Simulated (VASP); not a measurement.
AlRu5, 6 atoms in the cell. Symmetry: P-6m2, No. 187, hexagonal system. Conventional cell: a = 2.632 Å, b = 2.632 Å, c = 12.173 Å, α = 90.00°, β = 90.00°, γ = 120.00°. Within 3.3 Å of Al (site symmetry -6m2) lie 6 Ru at 2.50 Å and 6 Al at 2.63 Å. Within 3.3 Å of Ru (site symmetry 3m) lie 3 Al at 2.50 Å and 9 Ru at 2.55 to 2.63 Å. Within 3.4 Å of Ru (site symmetry 3m) lie 12 Ru at 2.55 to 2.63 Å. Within 3.4 Å of Ru (site symmetry -6m2) lie 12 Ru at 2.56 to 2.63 Å. 

| Property | Result |
| --- | --- |
| Program | VASP 6.6.1 |
| Task | relaxation of shape and atoms at fixed volume |
| Functional | PBE |
| Potentials or basis | VASP PAW PBE potentials, release 64 (Al, Ru_pv) |
| Cutoff | 500 eV |
| k mesh | 12 × 12 × 4 |
| Occupations | gaussian, width 0.1 eV |
| Spin | no spin polarisation |
| Dipole correction | no |
| Further INCAR settings | ALGO = Normal; EDIFF = 1e-07; IBRION = 2; EDIFFG = -0.01; NSW = 50; ISIF = 4 |

Potentials or basis: VASP PAW PBE potentials, release 64 (Al, Ru_pv).

The run is started by

```console
$ cat potpaw_PBE.64/Al/POTCAR potpaw_PBE.64/Ru_pv/POTCAR > POTCAR
$ mpirun -np 1 vasp_std > vasp.out
```

Hardware: 1 thread of Oxide Virtual Turin-like Processor (shared host).

Task: Estimate the wall time of this run.

Result: It took 14 min on 1 thread of Oxide Virtual Turin-like Processor, with other jobs on the host, peak memory 0.24 GiB. Counts: scf iterations 61, k points 57, ion steps 6.
